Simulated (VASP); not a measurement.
# H22SO10 in VASP: further runs, part 2 of 2

VASP 6.6.1. Earlier steps stand in the parts before.

## Step 4: Single point, PBE+D3(BJ)

Input file INCAR:

```
SYSTEM = H22SO10
PREC = Accurate
ENCUT = 520
EDIFF = 1E-6
ISMEAR = -1
SIGMA = 0.02
LREAL = Auto
LASPH = .TRUE.
NELM = 120
ALGO = Normal
ISIF = 2
LWAVE = .FALSE.
LCHARG = .FALSE.
GGA = PE
IVDW = 12
NBANDS = 66
GGA_COMPAT = .FALSE.
```

Input file KPOINTS:

```
Automatic mesh
0
G
  1 1 1
  0 0 0
```

Input file POSCAR:

```
H22SO10
1.0
    7.7639360000      0.0000000000      0.0000000000
    0.0000000000      7.7639360000      0.0000000000
    0.0000000000      0.0000000000      7.7639360000
O H S
10 22 1
Direct
    0.5446593068     -0.0615151902      0.8874364755
    0.9386604939      0.8372815026      1.0506397786
    0.9032918355      0.9900004328      0.3599462953
    1.0965700902      0.1336950743      0.6234853044
    0.0952352003      0.2470010057      0.1812997943
    0.8827223717      0.4461783302      0.0288771056
    0.3069448280      0.6114038034      0.3678417751
    0.4251194240      0.2225031221      0.5217585513
    0.1974900360      1.0362527460      0.8973670056
    0.5700974351      0.9705128945      0.3576150035
    0.4433833561      0.0255282887      0.8903087300
    0.5419673732     -0.0559381221      0.7619073625
    0.8209753403      0.8779567477      1.0102478949
    0.9536013692      0.7351941077      0.9563834632
    0.9299149297      0.8851438240      0.2939359624
    0.7831723497      0.9602603628      0.3680736163
    1.0569252503      0.2435877885      0.5865839183
    1.0258456535      0.0576511707      0.5392110393
    0.1709313420      0.1698494166      0.1151477807
    0.0331275271      0.1584891993      0.2521659117
    0.8615475450      0.4687313239      0.1621857779
    0.9196495180      0.3280938946      0.0414995693
    0.2793557288      0.5405119259      0.4646483433
    0.4357841177      0.5780057950      0.3639004752
    0.3139644634      0.2611819572      0.4834274780
    0.4201477189      0.2457902796      0.6518858476
    0.1064150967      1.0416623733      0.8041153353
    0.1305909786      1.0000468834      1.0011416890
    0.5040484620      1.0512193815      0.4446327224
    0.5060191120      0.9528543254      0.2538918404
    0.4832213970      0.5552338402      0.6023877580
    0.5636702827      0.7242589326      0.7400498922
    0.5916329037      0.5673282211      0.7280843119
```

Potentials or basis: VASP PAW PBE potentials, release 64 (O, H, S).

Run with:

```sh
$ cat potpaw_PBE.64/O/POTCAR potpaw_PBE.64/H/POTCAR potpaw_PBE.64/S/POTCAR > POTCAR
$ mpirun -np 1 vasp_gam > vasp.out
```

OUTCAR:

```text
SYSTEM = H22SO10
   PREC = Accurate
   ENCUT = 520
   EDIFF = 1E-6
   ISMEAR = -1
   LREAL = Auto
   LASPH = .TRUE.
   NELM = 120
   ISIF = 2
   GGA = PE
   IVDW = 12
 IVDW          = 12

 ion  position               nearest neighbor table
   1  0.545  0.938  0.887-  12 0.98  11 1.04
   2  0.939  0.837  0.051-  13 1.02  14 1.08
   3  0.903  0.990  0.360-  16 0.96  15 0.98
   4  0.097  0.134  0.623-  17 0.95  18 1.04
   5  0.095  0.247  0.181-  19 0.98  20 1.00
   6  0.883  0.446  0.029-  22 0.97  21 1.06
   7  0.307  0.611  0.368-  23 0.96  24 1.03
   8  0.425  0.223  0.522-  25 0.96  26 1.03
   9  0.197  0.036  0.897-  28 1.00  27 1.01
  10  0.570  0.971  0.358-  30 0.96  29 1.05
  11  0.443  0.026  0.890-   1 1.04
  12  0.542  0.944  0.762-   1 0.98
  13  0.821  0.878  0.010-   2 1.02
  14  0.954  0.735  0.956-   2 1.08
  15  0.930  0.885  0.294-   3 0.98
  16  0.783  0.960  0.368-   3 0.96
[... 14 lines left out ...]
  31  0.483  0.555  0.602-  33 1.29
  32  0.564  0.724  0.740-  33 1.24
  33  0.592  0.567  0.728-  32 1.24  31 1.29

  LATTYP: Found a simple cubic cell.
 ALAT       =     7.7639360000

  Lattice vectors:

 A1 = (   7.7639360000,   0.0000000000,   0.0000000000)
 A2 = (   0.0000000000,   7.7639360000,   0.0000000000)
 A3 = (   0.0000000000,   0.0000000000,   7.7639360000)

Analysis of symmetry for initial positions (statically):
=====================================================================
 Subroutine PRICEL returns:
 Original cell was already a primitive cell.

 Routine SETGRP: Setting up the symmetry group for a
 simple cubic supercell.

 Subroutine GETGRP returns: Found  1 space group operations
 (whereof  1 operations were pure point group operations)
 out of a pool of 48 trial point group operations.

The static configuration has the point symmetry C_1 .

Analysis of symmetry for dynamics (positions and initial velocities):
=====================================================================
 Subroutine PRICEL returns:
 Original cell was already a primitive cell.

 Routine SETGRP: Setting up the symmetry group for a
 simple cubic supercell.

 Subroutine GETGRP returns: Found  1 space group operations
 (whereof  1 operations were pure point group operations)
 out of a pool of 48 trial point group operations.

The dynamic configuration has the point symmetry C_1 .

 Subroutine INISYM returns: Found  1 space group operations
 (whereof  1 operations are pure point group operations),
 and found     1 'primitive' translations

----------------------------------------------------------------------------------------

                                     Primitive cell

  volume of cell :     468.0000

  direct lattice vectors                    reciprocal lattice vectors
     7.763936000  0.000000000  0.000000000     0.128800650  0.000000000  0.000000000
     0.000000000  7.763936000  0.000000000     0.000000000  0.128800650  0.000000000
     0.000000000  0.000000000  7.763936000     0.000000000  0.000000000  0.128800650

  length of vectors
     7.763936000  7.763936000  7.763936000     0.128800650  0.128800650  0.128800650

  position of ions in fractional coordinates (direct lattice)
     0.544659307  0.938484810  0.887436476
     0.938660494  0.837281503  0.050639779
     0.903291835  0.990000433  0.359946295
     0.096570090  0.133695074  0.623485304
     0.095235200  0.247001006  0.181299794
     0.882722372  0.446178330  0.028877106
[... 25 lines left out ...]
     0.563670283  0.724258933  0.740049892
     0.591632904  0.567328221  0.728084312

  ion indices of the primitive-cell ions
   primitive index   ion index
                 1           1
                 2           2
                 3           3
                 4           4
                 5           5
                 6           6
[... 25 lines left out ...]
                32          32
                33          33

----------------------------------------------------------------------------------------

 KPOINTS: Automatic mesh

Automatic generation of k-mesh.
 Grid dimensions read from file:
 generate k-points for:    1    1    1

 Generating k-lattice:

  Cartesian coordinates                     Fractional coordinates (reciprocal lattice)
     0.128800650  0.000000000  0.000000000     1.000000000  0.000000000  0.000000000
     0.000000000  0.128800650  0.000000000     0.000000000  1.000000000  0.000000000
     0.000000000  0.000000000  0.128800650     0.000000000  0.000000000  1.000000000

  Length of vectors
     0.128800650  0.128800650  0.128800650

  Shift w.r.t. Gamma in fractional coordinates (k-lattice)
     0.000000000  0.000000000  0.000000000

 Subroutine IBZKPT returns following result:
 ===========================================

 Found      1 irreducible k-points:

 Following reciprocal coordinates:
            Coordinates               Weight
  0.000000  0.000000  0.000000      1.000000
   k-points           NKPTS =      1   k-points in BZ     NKDIM =      1   number of bands    NBANDS=     66
   number of dos      NEDOS =    301   number of ions     NIONS =     33
   total plane-waves  NPLWV = 216000
   dimension x,y,z NGX =    60 NGY =   60 NGZ =   60
   dimension x,y,z NGXF=   120 NGYF=  120 NGZF=  120
   ions per type =              10  22   1
   NGX,Y,Z   is equivalent  to a cutoff of  12.85, 12.85, 12.85 a.u.
   NGXF,Y,Z  is equivalent  to a cutoff of  25.70, 25.70, 25.70 a.u.
 SYSTEM =  H22SO10
   PREC   = accura    normal or accurate (medium, high low for compatibility)
   ISTART =      0    job   : 0-new  1-cont  2-samecut
   ICHARG =      2    charge: 1-file 2-atom 10-const
   ISPIN  =      1    spin polarized calculation?
   LNONCOLLINEAR =      F non collinear calculations
   LSORBIT =      F    spin-orbit coupling
   LASPH  =      T    aspherical Exc in radial PAW
   ENCUT  =  520.0 eV  38.22 Ry    6.18 a.u.  14.44 14.44 14.44*2*pi/ulx,y,z
   NELM   =    120;   NELMIN=  2; NELMDL= -5     # of ELM steps
   EDIFF  = 0.1E-05   stopping-criterion for ELM
   LREAL  =      T    real-space projection
   EDIFFG = 0.1E-04   stopping-criterion for IOM
   NSW    =      0    number of steps for IOM
   IBRION =     -1    ionic relax: 0-MD 1-quasi-New 2-CG
   NFREE  =      0    steps in history (QN), initial steepest desc. (CG)
   ISIF   =      2    stress and relaxation
   ISYM   =      2    0-nonsym 1-usesym 2-fastsym
   POTIM  = 0.5000    time-step for ionic-motion
   TEBEG  =    0.0;   TEEND  =   0.0 temperature during run
   PSTRESS=    0.0 pullay stress
   NELECT =      88.0000    total number of electrons
   NUPDOWN=      -1.0000    fix difference up-down
   EMIN   =  10.00;   EMAX   =-10.00  energy-range for DOS
   EFERMI =   0.00;   METHOD = LEGACY
   ISMEAR =    -1;   SIGMA  =   0.02  broadening in eV -4-tet -1-fermi 0-gaus
   EFERMI_NEDOS =   21; number of points for ismear=-14 and -15
   IALGO  =     38    algorithm
   IMIX   =      4    mixing-type and parameters
     AMIX     =   0.40;   BMIX     =  1.00
     AMIX_MAG =   1.60;   BMIX_MAG =  1.00
  volume/ion in A,a.u.               =      14.18        95.70
  Fermi-wavevector in a.u.,A,eV,Ry     =   0.937894  1.772363 11.968300  0.879645
  Thomas-Fermi vector in A             =   2.065051
   LORBIT       =      0    0 simple, 1 ext, 2 COOP (PROOUT), +10 PAW based schemes
   GGA     = PE    functional components
   LHFCALC =     F    Hartree Fock is set to
   AEXX    =    0.0000 exact exchange contribution
   IVDW    =    12    specifies the selected vdW correction
   LEPSILON=     F    determine dielectric tensor
   LRPA    =     F    only Hartree local field effects (RPA)
 non-spin polarized calculation
  energy-cutoff  :      520.00
  volume of cell :      468.00
 maximum number of plane-waves:      6279
 NGX is ok and might be reduce to    60
   NGX = 29   NGY = 29   NGZ = 29

 number of electron      87.9999985 magnetization

 Free energy of the ion-electron system (eV)
  ---------------------------------------------------
  ext. energy  EPLUGINS =         0.00000000
  ---------------------------------------------------
  free energy    TOTEN  =      -153.62858888 eV

  energy without entropy =     -153.62858888  energy(sigma->0) =     -153.62858888

 E-fermi :  -3.1179     XC(G=0):  -5.7004

 val. band max:       -3.6596415532   @ k =   0.0000   0.0000   0.0000
 cond. band min:      -0.0933566086   @ k =   0.0000   0.0000   0.0000
 fundamental gap:      3.5662849445
 Fermi energy:        -3.1178911789

 k-point     1 :       0.0000    0.0000    0.0000
  band No.  band energies     occupation
      1     -23.7860      2.00000
      2     -23.4061      2.00000
      3     -23.1398      2.00000
      4     -22.8540      2.00000
      5     -22.8382      2.00000
      6     -22.5998      2.00000
[... 48 lines left out ...]
     55       4.3413      0.00000
     56       4.4451      0.00000
 [bands above 56 left out]

------------------------ aborting loop because EDIFF is reached ----------------------------------------

 Edisp (eV)   -0.91495

 E8    (eV) :    -0.1975

  FORCE on cell =-STRESS in cart. coord.  units (eV):
  Direction    XX          YY          ZZ          XY          YZ          ZX
  --------------------------------------------------------------------------------------
  -------------------------------------------------------------------------------------
  Total       0.77441     4.12929    -4.17549    -1.04607    -2.76069     0.41397
  in kB       2.65115    14.13645   -14.29460    -3.58117    -9.45109     1.41722
  external pressure =        0.83 kB  Pullay stress =        0.00 kB

 VOLUME and BASIS-vectors are now :
 -----------------------------------------------------------------------------
  energy-cutoff  :      520.00
  volume of cell :      468.00
      direct lattice vectors                 reciprocal lattice vectors
     7.763936000  0.000000000  0.000000000     0.128800650  0.000000000  0.000000000
     0.000000000  7.763936000  0.000000000     0.000000000  0.128800650  0.000000000
     0.000000000  0.000000000  7.763936000     0.000000000  0.000000000  0.128800650

 POSITION                                       TOTAL-FORCE (eV/Angst)
 -----------------------------------------------------------------------------------
      4.22870      7.28634      6.89000        -1.484733      2.180331     -0.584415
      7.28770      6.50060      0.39316        -1.403279     -2.178361     -3.232420
      7.01310      7.68630      2.79460         1.627620     -0.707667      0.069255
      0.74976      1.03800      4.84070        -1.297984     -1.670798     -1.955280
      0.73940      1.91770      1.40760         0.173422     -1.552983      1.017309
      6.85340      3.46410      0.22420        -1.475555      1.454099      2.907360
[... 25 lines left out ...]
      4.37630      5.62310      5.74570        -0.651570      3.094257      0.462186
      4.59340      4.40470      5.65280         1.745786     -3.565921      0.754835
 -----------------------------------------------------------------------------------
    total drift:                                0.002953     -0.003619     -0.001215

  FREE ENERGIE OF THE ION-ELECTRON SYSTEM (eV)
  ---------------------------------------------------
  free  energy   TOTEN  =      -154.5435391512 eV

  energy  without entropy=     -154.5435391512  energy(sigma->0) =     -154.54353915
```

Wall time 43 s (1 thread of Intel Xeon Platinum 8559C (Emerald Rapids), shared host); peak memory 0.43 GiB.

What came out:

```yaml
Free_energy: -154.5435 eV
Pressure: 0.1 GPa
Largest_force: 4.143 eV/Å
Band_gap_on_the_k_mesh: 3.57 eV
Dispersion_energy_per_atom: -0.028 eV
```

Forces in eV/Å, atoms in the order of the input:
```
O   -1.485  2.180 -0.584
O   -1.403 -2.178 -3.232
O    1.628 -0.708  0.069
O   -1.298 -1.671 -1.955
O    0.173 -1.553  1.017
O   -1.476  1.454  2.907
O    2.725 -0.364 -0.471
O    0.881  0.789  2.591
O   -0.674 -0.437  1.150
O   -0.182  0.532  1.958
H    0.743 -1.434  1.117
H    0.768 -0.465 -0.299
H    1.153 -0.116  0.662
H   -0.044  2.055  2.710
H    1.067  0.178 -0.312
H   -2.236  0.859  0.501
H   -0.562  1.265  0.108
H    0.738  0.536  0.636
H    0.104  0.850 -0.215
H   -0.073  0.552 -0.231
H    0.507 -0.135 -3.172
H    0.689 -0.545 -0.170
H   -0.914 -0.373  0.771
H   -1.993  0.903 -0.525
H   -0.720 -0.294 -0.451
H    0.068 -0.477 -1.972
H    1.136  0.546  0.631
H    0.369 -0.511 -1.053
H    0.651 -0.904 -1.865
H   -0.568  0.027 -0.380
H   -0.867 -0.091 -1.159
H   -0.652  3.094  0.462
S    1.746 -3.566  0.755
```

Levels at points of the mesh, in eV from the valence-band top:
| k point | band 41 | band 42 | band 43 | band 44 | band 45 | band 46 | band 47 | band 48 |
| --- | --- | --- | --- | --- | --- | --- | --- | --- |
| (0.00, 0.00, 0.00) | -0.81 | -0.54 | -0.10 | 0.00 | 3.57 | 5.22 | 5.79 | 6.01 |

Caveat: the k points lie up to 0.81 Å⁻¹ apart.
